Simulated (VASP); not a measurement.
# Al (a cell with a defect) in VASP: single point with PBEsol

Aim: the single point of Al (a cell with a defect) with PBEsol.

Program: VASP 6.6.1. These are calculated values, not measurements. Logs are shortened: lines on timing, memory, paths and dates and some standing lists are left out, and cuts for length are marked.

### Step 1. The cell of the first run

The cell holds a defect, 33 atoms: a = 8.100 Å, b = 8.100 Å, c = 8.100 Å, α = 90.00°, β = 90.00°, γ = 90.00°.

### Step 2. Single point, PBEsol

File INCAR:

```
ALGO = Normal
EDIFF = 1E-7
ENCUT = 520
GGA = PS
ISIF = 2
ISMEAR = 0
LASPH = True
LCHARG = False
LREAL = Auto
LWAVE = False
NBANDS = 72
NELM = 60
PREC = Accurate
SIGMA = 0.05
```

File KPOINTS:

```
k-points
0
Gamma
  3 3 3
```

File POSCAR:

```
Al
1.0
    8.1000000000      0.0000000000      0.0000000000
    0.0000000000      8.1000000000      0.0000000000
    0.0000000000      0.0000000000      8.1000000000
Al
33
Direct
    0.5006377778      0.0008396296      0.0008577778
    0.7573606173      0.2501540741     -0.0112534568
    0.7611885185     -0.0232766667      0.2470569136
   -0.0005517284     -0.0003179012     -0.0040439506
    0.2409107407      0.2415180247     -0.0503509877
    0.4934770370      0.4937241975     -0.0005518519
    0.7437292593      0.7437493827     -0.0042888889
    0.2495767901     -0.0107033333      0.2513154321
    0.5881119753      0.2218111111      0.2610479012
    0.7517191358      0.5050085185      0.2489469136
    0.5033016049     -0.0047506173      0.5038435802
    0.7627529630      0.2499704938      0.5186965432
    0.7492060494     -0.0064255556      0.7521824691
    0.0001272840      0.5009495062     -0.0000648148
    0.2499016049      0.7571390123     -0.0100670370
   -0.0105341975      0.2495112346      0.2512939506
    0.2200007407      0.5826601235      0.2607496296
    0.5029286420      0.7500981481      0.2489332099
   -0.0022312346     -0.0020186420      0.5034508642
    0.2425264198      0.2433103704      0.5310329630
    0.4926113580      0.4923337037      0.4932911111
    0.7440197531      0.7442051852      0.5037643210
    0.2514400000     -0.0089937037      0.7488898765
    0.5072696296      0.2472307407      0.7467593827
    0.7449398765      0.5001969136      0.7513175309
   -0.0204095062      0.7626171605      0.2472159259
   -0.0054903704      0.5036382716      0.5049239506
    0.2497867901      0.7622451852      0.5166480247
   -0.0086674074      0.2514382716      0.7491822222
    0.2473544444      0.5080369136      0.7466650617
    0.4995825926      0.7457350617      0.7510962963
   -0.0061870370      0.7496770370      0.7520514815
    0.3139544444      0.3100995062      0.2340027160
```

Potentials or basis: VASP PAW PBE potentials, release 64 (Al).

The run is started by

```sh
cat potpaw_PBE.64/Al/POTCAR > POTCAR
mpirun -np 1 vasp_std > vasp.out
```

OUTCAR:

```text
EDIFF = 1E-7
   ENCUT = 520
   GGA = PS
   ISIF = 2
   ISMEAR = 0
   LASPH = True
   LREAL = Auto
   NELM = 60
   PREC = Accurate

 ion  position               nearest neighbor table
   1  0.501  0.001  0.001-  15 2.83  13 2.85   9 2.85  18 2.86   7 2.87  24 2.87  23 2.87   8 2.87
                            31 2.89   5 2.90   2 2.90   3 2.91
   2  0.757  0.250  0.989-   9 2.61  29 2.71  25 2.79  24 2.82   4 2.82  13 2.83  14 2.83  16 2.84
                             1 2.90   6 2.91  10 2.95   3 3.05
   3  0.761  0.977  0.247-   9 2.43  26 2.48   7 2.78  18 2.78  22 2.81   4 2.81  19 2.83  16 2.88
                             1 2.91  11 2.95   2 3.05  12 3.12
   4  0.999  1.000  0.996-   5 2.79  26 2.80   3 2.81   2 2.82  15 2.82  32 2.83  13 2.83  29 2.86
                            23 2.86  16 2.89   8 2.90   7 2.93
   5  0.241  0.242  0.950-  33 2.44  29 2.59  23 2.60  24 2.71  30 2.71   4 2.79  14 2.90   1 2.90
                             6 2.92  16 3.18   8 3.19
   6  0.493  0.494  0.999-  33 2.82  30 2.86  24 2.86  25 2.86   7 2.87  31 2.87  18 2.90  15 2.91
                            10 2.91   2 2.91   5 2.92  17 3.15   9 3.15
   7  0.744  0.744  0.996-   3 2.78  25 2.79  26 2.80  31 2.80  10 2.82  13 2.83  32 2.83  18 2.83
                            14 2.86   6 2.87   1 2.87   4 2.93
   8  0.250  0.989  0.251-  33 2.65  18 2.82  28 2.83  15 2.83  26 2.86   1 2.87  19 2.89   4 2.90
                            11 2.90  16 2.98  20 3.06   5 3.19  17 3.30   9 3.33
   9  0.588  0.222  0.261-  33 2.34   3 2.43  12 2.53   2 2.61  10 2.65  11 2.78   1 2.85  21 2.99
                             6 3.15  16 3.26   8 3.33
  10  0.752  0.505  0.249-   9 2.65  26 2.79   7 2.82  16 2.83  18 2.83  22 2.83  14 2.85  27 2.86
                            21 2.89   6 2.91   2 2.95  12 3.01
  11  0.503  0.995  0.504-   9 2.78  28 2.79  22 2.82  13 2.83  24 2.84  31 2.85  23 2.85  18 2.86
                             8 2.90  20 2.92  12 2.95   3 2.95
  12  0.763  0.250  0.519-   9 2.53  29 2.63  25 2.77  24 2.77  27 2.79  19 2.79  13 2.81  16 2.84
                            21 2.95  11 2.95  10 3.01   3 3.12
  13  0.749  0.994  0.752-  32 2.80  12 2.81   7 2.83   2 2.83   4 2.83  11 2.83  24 2.84  19 2.85
                             1 2.85  31 2.85  22 2.85  29 2.87
  14  0.000  0.501  1.000-   2 2.83  17 2.84  32 2.84  10 2.85   7 2.86  29 2.87  30 2.87  16 2.88
                            25 2.89   5 2.90  15 2.90  26 2.92
  15  0.250  0.757  0.990-  17 2.62  23 2.72  31 2.80  30 2.82   4 2.82   8 2.83  32 2.83   1 2.83
                            14 2.90   6 2.91  18 2.93  26 3.02
  16  0.989  0.250  0.251-  33 2.68  10 2.83   2 2.84  12 2.84  14 2.88   3 2.88  19 2.89   4 2.89
                            27 2.91   8 2.98  20 3.06   5 3.18   9 3.26  17 3.28
  17  0.220  0.583  0.261-  33 2.35  26 2.43  28 2.54  15 2.62  18 2.66  27 2.77  14 2.84  21 2.99
                             6 3.15  16 3.28   8 3.30
  18  0.503  0.750  0.249-  17 2.66   3 2.78   8 2.82  10 2.83   7 2.83  22 2.84   1 2.86  11 2.86
                            21 2.88   6 2.90  15 2.93  28 2.99
  19  0.998  0.998  0.503-  12 2.79  28 2.80  20 2.82  26 2.82   3 2.83  32 2.85  13 2.85  23 2.86
                            29 2.86  16 2.89   8 2.89  22 2.91
  20  0.243  0.243  0.531-  33 2.53  29 2.70  23 2.70  30 2.77  24 2.77  19 2.82  21 2.87  27 2.92
                            11 2.92  16 3.06   8 3.06
  21  0.493  0.492  0.493-  24 2.86  30 2.86  20 2.87  18 2.88  22 2.88  10 2.89  25 2.92  31 2.93
[... 234 lines left out ...]
  Thomas-Fermi vector in A             =   2.061839
   LORBIT       =      0    0 simple, 1 ext, 2 COOP (PROOUT), +10 PAW based schemes
   GGA     = PS    functional components
   LHFCALC =     F    Hartree Fock is set to
   AEXX    =    0.0000 exact exchange contribution
   IVDW    =     0    specifies the selected vdW correction
   LEPSILON=     F    determine dielectric tensor
   LRPA    =     F    only Hartree local field effects (RPA)
 non-spin polarized calculation
 Gauss-broadening in eV      SIGMA  =   0.05
  energy-cutoff  :      520.00
  volume of cell :      531.44
 maximum number of plane-waves:     14358
   NGX = 31   NGY = 31   NGZ = 31

 number of electron      99.0000000 magnetization

 Free energy of the ion-electron system (eV)
  ---------------------------------------------------
  ext. energy  EPLUGINS =         0.00000000
  ---------------------------------------------------
  free energy    TOTEN  =      -132.73587396 eV

  energy without entropy =     -132.72364020  energy(sigma->0) =     -132.72975708

 E-fermi :   8.2259     XC(G=0): -10.3353

 val. band max:        8.2130820935   @ k =  -0.3333   0.0000   0.3333
 cond. band min:       8.2464363817   @ k =   0.3333   0.3333   0.0000
 fundamental gap:      0.0333542882
 Fermi energy:         8.2258580785

 k-point     1 :       0.0000    0.0000    0.0000
  band No.  band energies     occupation
      1      -3.1218      2.00000
      2      -1.0694      2.00000
      3      -1.0287      2.00000
      4      -0.9343      2.00000
      5      -0.7791      2.00000
      6      -0.7621      2.00000
[... 885 lines left out ...]
     60       9.8078      0.00000
     61       9.8441      0.00000
 [bands above 61 left out]

------------------------ aborting loop because EDIFF is reached ----------------------------------------

  FORCE on cell =-STRESS in cart. coord.  units (eV):
  Direction    XX          YY          ZZ          XY          YZ          ZX
  --------------------------------------------------------------------------------------
  -------------------------------------------------------------------------------------
  Total       12.8177755     12.6096053      8.5553046     -5.0963379      0.8572657      0.9149571
  in kB       38.6427645     38.0151771     25.7923552    -15.3643341      2.5844668      2.7583938
  external PRESSURE =      34.1500989 kB  Pullay stress =       0.0000000 kB

 VOLUME and BASIS-vectors are now :
 -----------------------------------------------------------------------------
  energy-cutoff  :      520.00
  volume of cell :      531.44
      direct lattice vectors                 reciprocal lattice vectors
     8.100000000  0.000000000  0.000000000     0.123456790  0.000000000  0.000000000
     0.000000000  8.100000000  0.000000000     0.000000000  0.123456790  0.000000000
     0.000000000  0.000000000  8.100000000     0.000000000  0.000000000  0.123456790

 POSITION                                       TOTAL-FORCE (eV/Angst)
 -----------------------------------------------------------------------------------
      4.05517      0.00680      0.00695         0.002324      0.047424      0.020914
      6.13462      2.02625      8.00885         0.023408      0.021485     -0.043199
      6.16563      7.91146      2.00116        -0.058928      0.005011      0.023943
      8.09553      8.09743      8.06724        -0.023254     -0.022008      0.002149
      1.95138      1.95630      7.69216         0.008392      0.005225     -0.112064
      3.99716      3.99917      8.09553        -0.056192     -0.062765      0.181290
[... 25 lines left out ...]
      8.04989      6.07238      6.09162        -0.001406     -0.018090     -0.005721
      2.54303      2.51181      1.89542        -0.424652     -0.437255      0.079241
 -----------------------------------------------------------------------------------
    total drift:                                0.015071      0.016192      0.042391

  FREE ENERGIE OF THE ION-ELECTRON SYSTEM (eV)
  ---------------------------------------------------
  free  energy   TOTEN  =      -132.7358739590 eV

  energy  without entropy=     -132.7236401974  energy(sigma->0) =     -132.72975708
```

OSZICAR:

```text
N       E                     dE             d eps       ncg     rms          rms(c)
DAV:   1     0.128167026421E+03    0.12817E+03   -0.34816E+04  2016   0.111E+03
DAV:   2    -0.119267915851E+03   -0.24743E+03   -0.23259E+03  2392   0.145E+02
DAV:   3    -0.133653226798E+03   -0.14385E+02   -0.13809E+02  2536   0.281E+01
DAV:   4    -0.133945733535E+03   -0.29251E+00   -0.28990E+00  2408   0.419E+00
DAV:   5    -0.133949318760E+03   -0.35852E-02   -0.35828E-02  2376   0.547E-01    0.858E+00
DAV:   6    -0.133123171723E+03    0.82615E+00   -0.63835E-01  2272   0.202E+00    0.498E+00
DAV:   7    -0.132764330048E+03    0.35884E+00   -0.40230E-01  2312   0.153E+00    0.895E-01
DAV:   8    -0.132740303274E+03    0.24027E-01   -0.34353E-02  2240   0.501E-01    0.681E-01
DAV:   9    -0.132737552370E+03    0.27509E-02   -0.23747E-03  2400   0.128E-01    0.502E-01
DAV:  10    -0.132735933997E+03    0.16184E-02   -0.93370E-04  2256   0.736E-02    0.846E-02
DAV:  11    -0.132735875435E+03    0.58562E-04   -0.10739E-04  2320   0.275E-02    0.470E-02
DAV:  12    -0.132735874570E+03    0.86528E-06   -0.75648E-06  2352   0.797E-03    0.349E-02
DAV:  13    -0.132735874144E+03    0.42628E-06   -0.23368E-06  2304   0.376E-03    0.779E-03
DAV:  14    -0.132735873968E+03    0.17574E-06   -0.39223E-07  2224   0.176E-03    0.210E-03
DAV:  15    -0.132735873959E+03    0.90822E-08   -0.26603E-08  1240   0.507E-04
   1 F= -.13273587E+03 E0= -.13272976E+03  d E =-.122338E-01
```

Wall time 7.2 min (1 thread of Intel Xeon 6975P-C (Granite Rapids), shared host); peak memory 0.64 GiB.

What came out:

- Free energy: -132.7359 eV
- Pressure: 3.4 GPa
- Largest force: 0.615 eV/Å
- Band gap on the k mesh: zero (an odd number of electrons rules out a gap without spin polarisation)

Forces in eV/Å, atoms in the order of the input:
```
Al   0.002  0.047  0.021
Al   0.023  0.021 -0.043
Al  -0.059  0.005  0.024
Al  -0.023 -0.022  0.002
Al   0.008  0.005 -0.112
Al  -0.056 -0.063  0.181
Al  -0.002  0.003 -0.002
Al  -0.042 -0.097  0.018
Al   0.153  0.290 -0.077
Al   0.063  0.072 -0.001
Al   0.015  0.073 -0.065
Al  -0.009  0.023  0.013
Al  -0.019  0.001 -0.006
Al   0.044  0.010  0.017
Al   0.024  0.024 -0.042
Al  -0.078 -0.026  0.018
Al   0.283  0.142 -0.070
Al   0.074  0.060  0.001
Al  -0.030 -0.027  0.009
Al  -0.033 -0.033  0.123
Al  -0.021 -0.023 -0.083
Al  -0.002  0.001  0.015
Al   0.013 -0.035 -0.002
Al   0.009  0.033  0.003
Al  -0.017  0.015  0.005
Al  -0.007 -0.057  0.023
Al   0.072  0.016 -0.067
Al   0.027 -0.004  0.015
Al  -0.036  0.015 -0.003
Al   0.035  0.009  0.005
Al   0.015 -0.020  0.004
Al  -0.001 -0.018 -0.006
Al  -0.425 -0.437  0.079
```

Stress tensor (GPa, compression positive):
```
 3.86 -1.54  0.28
-1.54  3.80  0.26
 0.28  0.26  2.58
```

Caveat: the PAW data sets were made with another functional, which shifts forces and pressure a little.

The gap in the log of VASP goes by the Fermi energy; the results here count the filled bands.